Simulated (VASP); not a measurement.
# NiO in VASP: further runs

The runs below take NiO through relaxation of cell and atoms, relaxation of shape and atoms at fixed volume, with PBE.

All numbers are computed with VASP 6.6.1; they aren't measurements. Logs are shortened: lines on timing, memory, paths and dates and some standing lists are left out, and cuts for length are marked.

**1. The cell of the first run**

It takes space group R-3m (No. 166, trigonal). Conventional cell: a = 2.876 Å, b = 2.876 Å, c = 6.992 Å, α = 90.00°, β = 90.00°, γ = 120.00°. Within 2.7 Å of Ni (site symmetry -3m) lie 6 O at 2.03 Å. O (site symmetry -3m) has 6 Ni at 2.03 Å within 2.7 Å.

**2. Relaxation of cell and atoms, PBE**

INCAR reads:

```
PREC = Accurate
ENCUT = 600
EDIFF = 1E-6
ISMEAR = 0
SIGMA = 0.05
LREAL = F
LASPH = T
NELM = 80
ALGO = Normal
ISIF = 3
LWAVE = F
LCHARG = F
GGA = PE
IBRION = 2
NSW = 80
EDIFFG = -0.01
```

KPOINTS reads:

```
regular mesh
0
Gamma
  14 14 14
```

POSCAR reads:

```
NiO
1.0
    1.4381403700      0.8303107300      2.3308059600
   -1.4381403700      0.8303107300      2.3308059600
    0.0000000000     -1.6606214600      2.3308059600
Ni O
1 1
Direct
    1.0000000000      0.0000000000      0.0000000000
    0.5000000000      0.5000000000      0.5000000000
```

Potentials or basis: VASP PAW PBE potentials, release 64 (Ni, O).

Command:

```bash
> cat potpaw_PBE.64/Ni/POTCAR potpaw_PBE.64/O/POTCAR > POTCAR
> mpirun -np 1 vasp_std > vasp.out
```

OUTCAR:

```text
PREC = Accurate
   ENCUT = 600
   EDIFF = 1E-6
   ISMEAR = 0
   LREAL = F
   LASPH = T
   NELM = 80
   ISIF = 3
   GGA = PE
   IBRION = 2
   NSW = 80
   EDIFFG = -0.01

 ion  position               nearest neighbor table
   1  0.000  0.000  0.000-   2 2.03   2 2.03   2 2.03   2 2.03   2 2.03   2 2.03
   2  0.500  0.500  0.500-   1 2.03   1 2.03   1 2.03   1 2.03   1 2.03   1 2.03

  LATTYP: Found a trigonal (rhomboedric) cell.
 ALAT       =     2.8618735219
 COS(alpha) =     0.4949531374

  Lattice vectors:

 A1 = (   1.4381403700,   0.8303107300,   2.3308059600)
 A2 = (  -1.4381403700,   0.8303107300,   2.3308059600)
 A3 = (   0.0000000000,  -1.6606214600,   2.3308059600)

Analysis of symmetry for initial positions (statically):
=====================================================================
 Subroutine PRICEL returns:
 Original cell was already a primitive cell.

 Routine SETGRP: Setting up the symmetry group for a
 trigonal (rhombohedral) supercell.

 Subroutine GETGRP returns: Found 12 space group operations
 (whereof 12 operations were pure point group operations)
 out of a pool of 12 trial point group operations.

The static configuration has the point symmetry D_3d.

Analysis of symmetry for dynamics (positions and initial velocities):
=====================================================================
 Subroutine PRICEL returns:
 Original cell was already a primitive cell.

 Routine SETGRP: Setting up the symmetry group for a
 trigonal (rhombohedral) supercell.

 Subroutine GETGRP returns: Found 12 space group operations
 (whereof 12 operations were pure point group operations)
 out of a pool of 12 trial point group operations.

The dynamic configuration has the point symmetry D_3d.

 Subroutine INISYM returns: Found 12 space group operations
 (whereof 12 operations are pure point group operations),
 and found     1 'primitive' translations

----------------------------------------------------------------------------------------

                                     Primitive cell

  volume of cell :      16.6993

  direct lattice vectors                    reciprocal lattice vectors
     1.438140370  0.830310730  2.330805960     0.347671208  0.200728066  0.143012048
    -1.438140370  0.830310730  2.330805960    -0.347671208  0.200728066  0.143012048
     0.000000000 -1.660621460  2.330805960     0.000000000 -0.401456131  0.143012048

  length of vectors
     2.861873522  2.861873522  2.861873522     0.426168360  0.426168360  0.426168360

  position of ions in fractional coordinates (direct lattice)
     0.000000000  0.000000000  0.000000000
     0.500000000  0.500000000  0.500000000

  ion indices of the primitive-cell ions
   primitive index   ion index
                 1           1
                 2           2

----------------------------------------------------------------------------------------

 KPOINTS: regular mesh

Automatic generation of k-mesh.
 Grid dimensions read from file:
 generate k-points for:   14   14   14

 Generating k-lattice:

  Cartesian coordinates                     Fractional coordinates (reciprocal lattice)
     0.024833658  0.014337719  0.010215146     0.071428571  0.000000000  0.000000000
    -0.024833658  0.014337719  0.010215146     0.000000000  0.071428571  0.000000000
     0.000000000 -0.028675438  0.010215146     0.000000000  0.000000000  0.071428571

  Length of vectors
     0.030440597  0.030440597  0.030440597

  Shift w.r.t. Gamma in fractional coordinates (k-lattice)
     0.000000000  0.000000000  0.000000000

 Subroutine IBZKPT returns following result:
 ===========================================

 Found    288 irreducible k-points:

 Following reciprocal coordinates:
            Coordinates               Weight
  0.000000  0.000000  0.000000      1.000000
  0.071429  0.000000 -0.000000      6.000000
  0.142857  0.000000  0.000000      6.000000
  0.214286  0.000000  0.000000      6.000000
  0.285714  0.000000  0.000000      6.000000
  0.357143 -0.000000  0.000000      6.000000
[... 16 lines left out ...]
  0.214286  0.142857  0.000000     12.000000
  0.285714  0.142857 -0.000000     12.000000
 [... further k-points ...]
   k-points           NKPTS =    288   k-points in BZ     NKDIM =    288   number of bands    NBANDS=     12
   number of dos      NEDOS =    301   number of ions     NIONS =      2
   total plane-waves  NPLWV =  13824
   dimension x,y,z NGX =    24 NGY =   24 NGZ =   24
   dimension x,y,z NGXF=    48 NGYF=   48 NGZF=   48
   ions per type =               1   1
   NGX,Y,Z   is equivalent  to a cutoff of  13.94, 13.94, 13.94 a.u.
   NGXF,Y,Z  is equivalent  to a cutoff of  27.88, 27.88, 27.88 a.u.
 SYSTEM =  unknown system
   PREC   = accura    normal or accurate (medium, high low for compatibility)
   ISTART =      0    job   : 0-new  1-cont  2-samecut
   ICHARG =      2    charge: 1-file 2-atom 10-const
   ISPIN  =      1    spin polarized calculation?
   LNONCOLLINEAR =      F non collinear calculations
   LSORBIT =      F    spin-orbit coupling
   LASPH  =      T    aspherical Exc in radial PAW
   ENCUT  =  600.0 eV  44.10 Ry    6.64 a.u.   5.72  5.72  5.72*2*pi/ulx,y,z
   NELM   =     80;   NELMIN=  2; NELMDL= -5     # of ELM steps
   EDIFF  = 0.1E-05   stopping-criterion for ELM
   LREAL  =      F    real-space projection
   EDIFFG = -.1E-01   stopping-criterion for IOM
   NSW    =     80    number of steps for IOM
   IBRION =      2    ionic relax: 0-MD 1-quasi-New 2-CG
   NFREE  =      1    steps in history (QN), initial steepest desc. (CG)
   ISIF   =      3    stress and relaxation
   ISYM   =      2    0-nonsym 1-usesym 2-fastsym
   POTIM  = 0.5000    time-step for ionic-motion
   TEBEG  =    0.0;   TEEND  =   0.0 temperature during run
   PSTRESS=    0.0 pullay stress
   NELECT =      16.0000    total number of electrons
   NUPDOWN=      -1.0000    fix difference up-down
   EMIN   =  10.00;   EMAX   =-10.00  energy-range for DOS
   EFERMI =   0.00;   METHOD = LEGACY
   ISMEAR =     0;   SIGMA  =   0.05  broadening in eV -4-tet -1-fermi 0-gaus
   EFERMI_NEDOS =   21; number of points for ismear=-14 and -15
   IALGO  =     38    algorithm
   IMIX   =      4    mixing-type and parameters
     AMIX     =   0.40;   BMIX     =  1.00
     AMIX_MAG =   1.60;   BMIX_MAG =  1.00
  volume/ion in A,a.u.               =       8.35        56.35
  Fermi-wavevector in a.u.,A,eV,Ry     =   1.613919  3.049865 35.439564  2.604734
  Thomas-Fermi vector in A             =   2.708911
   LORBIT       =      0    0 simple, 1 ext, 2 COOP (PROOUT), +10 PAW based schemes
   GGA     = PE    functional components
   LHFCALC =     F    Hartree Fock is set to
   AEXX    =    0.0000 exact exchange contribution
   IVDW    =     0    specifies the selected vdW correction
   LEPSILON=     F    determine dielectric tensor
   LRPA    =     F    only Hartree local field effects (RPA)
 conjugate gradient relaxation of ions
 non-spin polarized calculation
 Gauss-broadening in eV      SIGMA  =   0.05
  energy-cutoff  :      600.00
  volume of cell :       16.70
 maximum number of plane-waves:       568
   NGX = 11   NGY = 11   NGZ = 11

--------------------------------------- Ionic step        1  -------------------------------------------

 number of electron      16.0000002 magnetization

 Free energy of the ion-electron system (eV)
  ---------------------------------------------------
  ext. energy  EPLUGINS =         0.00000000
  ---------------------------------------------------
  free energy    TOTEN  =       -11.31061426 eV

  energy without entropy =      -11.30753910  energy(sigma->0) =      -11.30907668

------------------------ aborting loop because EDIFF is reached ----------------------------------------

  FORCE on cell =-STRESS in cart. coord.  units (eV):
  Direction    XX          YY          ZZ          XY          YZ          ZX
  --------------------------------------------------------------------------------------
  -------------------------------------------------------------------------------------
  Total        1.8779520      1.8779520      1.9311098     -0.0000000      0.0000000      0.0000000
  in kB      180.1755132    180.1755133    185.2756122     -0.0000000      0.0000000      0.0000000
  external PRESSURE =     181.8755462 kB  Pullay stress =       0.0000000 kB
[... 89 lines left out ...]
  FREE ENERGIE OF THE ION-ELECTRON SYSTEM (eV)
  ---------------------------------------------------
  free  energy   TOTEN  =       -11.3786324899 eV

  energy  without entropy=      -11.3754862559  energy(sigma->0) =      -11.37705937

[... ionic steps 4 to 8 ...]

--------------------------------------- Ionic step        9  -------------------------------------------

 number of electron      15.9999996 magnetization

------------------------ aborting loop because EDIFF is reached ----------------------------------------

  FORCE on cell =-STRESS in cart. coord.  units (eV):
  Direction    XX          YY          ZZ          XY          YZ          ZX
  --------------------------------------------------------------------------------------
  -------------------------------------------------------------------------------------
  Total       -0.0310579     -0.0310579      0.0152893     -0.0000000     -0.0000000      0.0000000
  in kB       -2.7647244     -2.7647244      1.3610286     -0.0000000     -0.0000000      0.0000000
  external PRESSURE =      -1.3894734 kB  Pullay stress =       0.0000000 kB
[... 57 lines left out ...]
  energy  without entropy=      -11.3755850150  energy(sigma->0) =      -11.37716060

--------------------------------------- Ionic step       11  -------------------------------------------

 number of electron      15.9999996 magnetization

 Free energy of the ion-electron system (eV)
  ---------------------------------------------------
  ext. energy  EPLUGINS =         0.00000000
  ---------------------------------------------------
  free energy    TOTEN  =       -11.37877706 eV

  energy without entropy =      -11.37562409  energy(sigma->0) =      -11.37720057

 E-fermi :   8.0118     XC(G=0): -12.7567

 val. band max:        8.0117339436   @ k =  -0.3571   0.2857   0.1429
 cond. band min:       8.0118387566   @ k =  -0.1429   0.5000   0.1429
 fundamental gap:      0.0001048130
 Fermi energy:         8.0117916916

 k-point     1 :       0.0000    0.0000    0.0000
  band No.  band energies     occupation
      1     -12.5143      2.00000
      2       4.8903      2.00000
      3       4.8903      2.00000
      4       4.8914      2.00000
      5       6.1515      2.00000
      6       6.1515      2.00000
      7       6.1523      2.00000
      8       6.4841      2.00000
      9       6.4841      2.00000
     10       9.7541      0.00000
     11      25.9369      0.00000
     12      27.2440      0.00000
[... 331 lines left out ...]
 k-point    24 :       0.2857    0.1429   -0.0000
  band No.  band energies     occupation
      1     -11.7951      2.00000
      2       1.6783      2.00000
      3       3.3743      2.00000
      4       3.6271      2.00000
      5       6.1056      2.00000
      6       6.7710      2.00000
      7       7.0292      2.00000
      8       7.5320      2.00000
      9       8.2036      0.00000
     10      13.1883      0.00000
     11      20.7812      0.00000
     12      22.7273      0.00000

 [... further k-points ...]
[... 5 lines left out ...]
  --------------------------------------------------------------------------------------
  -------------------------------------------------------------------------------------
  Total       -0.0096706     -0.0096706     -0.0076611      0.0000000     -0.0000000      0.0000000
  in kB       -0.8610503     -0.8610503     -0.6821268      0.0000000     -0.0000000      0.0000000
  external PRESSURE =      -0.8014091 kB  Pullay stress =       0.0000000 kB
[... 17 lines left out ...]
  FREE ENERGIE OF THE ION-ELECTRON SYSTEM (eV)
  ---------------------------------------------------
  free  energy   TOTEN  =       -11.3787770607 eV

  energy  without entropy=      -11.3756240854  energy(sigma->0) =      -11.37720057

 reached required accuracy - stopping structural energy minimisation
```

Wall time 1.9 min (1 thread of Intel Xeon 6975P-C (Granite Rapids), shared host); peak memory 0.21 GiB.

What came out:

```yaml
Free_energy: -11.3788 eV
Relaxed_volume: 9.00 Å³/atom
Relaxed_cell: a = 2.941 Å, b = 2.941 Å, c = 2.941 Å, α = 60.01°, β = 60.01°, γ = 60.01°
Space_group_after_relaxing_to_0.1_Å: Fm-3m (No. 225)
Energy_gained_by_relaxing: 34.1 meV/atom
Ionic_steps: 11
Pressure_after_relaxing: -0.1 GPa
Band_gap_on_the_k_mesh: zero (bands 8 and 9 overlap by 2.87 eV)
```

The path:
```csv
step,energy change (eV),largest force (eV/Å),pressure (GPa),volume (Å³)
1,0.0000,0.0000,18.19,16.70
2,-0.0289,0.0000,-10.55,19.10
3,-0.0680,0.0000,0.01,17.99
4,-0.0680,0.0000,-0.33,18.02
5,-0.0681,0.0000,0.15,17.97
6,-0.0681,0.0000,0.36,17.97
7,-0.0681,0.0000,-0.35,18.02
8,-0.0681,0.0000,-0.07,17.99
9,-0.0681,0.0000,-0.14,18.00
10,-0.0681,0.0000,-0.09,18.00
11,-0.0682,0.0000,-0.08,17.99
```

Final structure:
```xyz
2
Lattice="1.4708 0.8491 2.4014 -1.4708 0.8491 2.4014 0.0000 -1.6983 2.4014" Properties=species:S:1:pos:R:3 pbc="T T T"
Ni   -1.4708    0.8491    2.4014
O     0.0000    0.0000    3.6020
```

Caveat: the run has no spin polarisation; semilocal functionals often make such compounds metallic where correlation or magnetic order opens a gap, which also shifts bond lengths.

**3. Relaxation of shape and atoms at fixed volume, PBE (8.63 Å³/atom)**

This run uses another cell than the first one, of 8.63 Å³/atom.

INCAR reads:

```
PREC = Accurate
ENCUT = 600
EDIFF = 1E-7
ISMEAR = 0
SIGMA = 0.05
LREAL = False
LASPH = True
NELM = 80
ALGO = Normal
ISIF = 4
LWAVE = False
LCHARG = False
GGA = PE
IBRION = 2
NSW = 60
EDIFFG = -0.01
```

KPOINTS reads:

```
Automatic mesh
0
Gamma
  14 14 14
```

POSCAR reads:

```
NiO
1.0
    1.4506443566      0.8375299098      2.3688792794
   -1.4506443566      0.8375299098      2.3688792794
    0.0000000000     -1.6750598196      2.3688792794
Ni O
1 1
Direct
    1.0000000000      0.0000000000      0.0000000000
    0.5000000000      0.5000000000      0.5000000000
```

Potentials or basis: VASP PAW PBE potentials, release 64 (Ni, O).

Command:

```bash
> cat potpaw_PBE.64/Ni/POTCAR potpaw_PBE.64/O/POTCAR > POTCAR
> mpirun -np 1 vasp_std > vasp.out
```

Wall time 8.9 s (1 thread of Intel Xeon 6975P-C (Granite Rapids), shared host); peak memory 0.16 GiB.

The run converged. Its results:

```yaml
Free_energy: -11.3603 eV
Pressure_after_relaxing: 9.2 GPa
Band_gap_on_the_k_mesh: zero (bands 8 and 9 overlap by 3.05 eV)
```

Final structure:
```xyz
2
Lattice="1.4506 0.8375 2.3689 -1.4506 0.8375 2.3689 0.0000 -1.6751 2.3689" Properties=species:S:1:pos:R:3 pbc="T T T"
Ni    0.0000    0.0000    0.0000
O     0.0000    0.0000    3.5533
```

Levels at points of the mesh, in eV from the Fermi level:
```tsv
k point	band 5	band 6	band 7	band 8	band 9	band 10	band 11	band 12
(0.00, 0.00, 0.00)	-2.01	-2.01	-2.01	-1.64	-1.64	1.96	18.03	19.53
(0.50, 0.00, 0.00)	-1.10	-1.10	-0.69	1.41	1.41	5.79	10.60	14.56
(0.50, 0.50, 0.00)	-3.08	-1.21	-0.81	-0.81	-0.58	6.79	10.92	12.72
```

Caveat: the relaxation stopped at its first step, so nothing moved; the run has no spin polarisation; semilocal functionals often make such compounds metallic where correlation or magnetic order opens a gap, which also shifts bond lengths.

**4. Relaxation of shape and atoms at fixed volume, PBE (8.81 Å³/atom)**

This run uses another cell than the first one, of 8.81 Å³/atom.

INCAR reads:

```
SYSTEM = NiO
  PREC = Accurate
  ENCUT = 600
  EDIFF = 1E-7
  ISMEAR = 0
  SIGMA = 0.05
  LREAL = .False.
  LASPH = .True.
  NELM = 60
  ALGO = Normal
  ISIF = 4
  LWAVE = .False.
  LCHARG = .False.
  GGA = PE
  IBRION = 2
  NSW = 60
  EDIFFG = -0.01
```

KPOINTS reads:

```
Automatic mesh
0
Gamma
  14 14 14
  0 0 0
```

POSCAR reads:

```
NiO
1.0
    1.4606491166      0.8433061606      2.3852168942
   -1.4606491166      0.8433061606      2.3852168942
    0.0000000000     -1.6866123213      2.3852168942
Ni O
1 1
Direct
    1.0000000000      0.0000000000      0.0000000000
    0.5000000000      0.5000000000      0.5000000000
```

Command:

```bash
> cat potpaw_PBE.64/Ni/POTCAR potpaw_PBE.64/O/POTCAR > POTCAR
> mpirun -np 1 vasp_std > vasp.out
```

It took 10 s on 1 thread of Intel Xeon 6975P-C (Granite Rapids), shared host; peak memory 0.15 GiB.

Results (log left out):

```
Free energy             : -11.3763 eV
Pressure after relaxing : 4.3 GPa
Band gap on the k mesh  : zero (bands 8 and 9 overlap by 2.96 eV)
```

Final structure:
```yaml
crystal:
  lattice:
    - [1.46065, 0.84331, 2.38522]
    - [-1.46065, 0.84331, 2.38522]
    - [0.00000, -1.68661, 2.38522]
  atoms:
    - { symbol: Ni, position: [0.00000, 0.00000, 0.00000] }
    - { symbol: O, position: [0.50000, 0.50000, 0.50000] }
```

Levels at points of the mesh, in eV from the Fermi level:
| k point | band 6 | band 7 | band 8 | band 9 | band 10 | band 11 |
| --- | --- | --- | --- | --- | --- | --- |
| (0.00, 0.00, 0.00) | -1.93 | -1.93 | -1.58 | -1.58 | 1.85 | 17.98 |
| (0.50, 0.00, 0.00) | -1.06 | -0.67 | 1.38 | 1.38 | 5.76 | 10.41 |
| (0.50, 0.50, 0.00) | -1.17 | -0.78 | -0.78 | -0.59 | 6.66 | 10.80 |

Caveat: the relaxation stopped at its first step, so nothing moved; the run has no spin polarisation; semilocal functionals often make such compounds metallic where correlation or magnetic order opens a gap, which also shifts bond lengths. With open d or f shells a metallic result of PBE can be an artefact of self-interaction; +U or a hybrid may open a gap.

[end of part 1 of 2]
